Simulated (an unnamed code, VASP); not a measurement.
LiCl: VASP beside the unnamed code

```
Li Cl
1.0
     0.00000    2.69440    2.69440
     2.69440    0.00000    2.69440
     2.69440    2.69440    0.00000
Li Cl
1 1
Cartesian
  0.0000 0.0000 0.0000
  2.6944 2.6944 2.6944
```

Alike in both runs: task single point; functional PBEsol; k mesh 6 × 6 × 6; occupations gaussian, width 0.1 eV; no spin polarisation.

|  | VASP | unnamed code |
| --- | --- | --- |
| version | VASP 6.6.1 | unnamed code |
| potentials or method | VASP PAW PBE potentials, release 64 (Li_sv, Cl), cutoff 750 eV | scalar-relativistic, plane waves, PAW |
| valence electrons in the cell | 10 | 10 |

|  | VASP | unnamed code | unnamed code less VASP |
| --- | --- | --- | --- |
| gap on the k mesh at the Fermi level (eV) | 5.39 | 5.39 | -0.002 |
| least direct gap on the mesh (eV) | 5.39 | 5.39 | -0.002 |
| pressure (GPa) | -4.4 | -4.4 | +0.05 |

VASP's potentials were made for PBE, not for PBEsol.
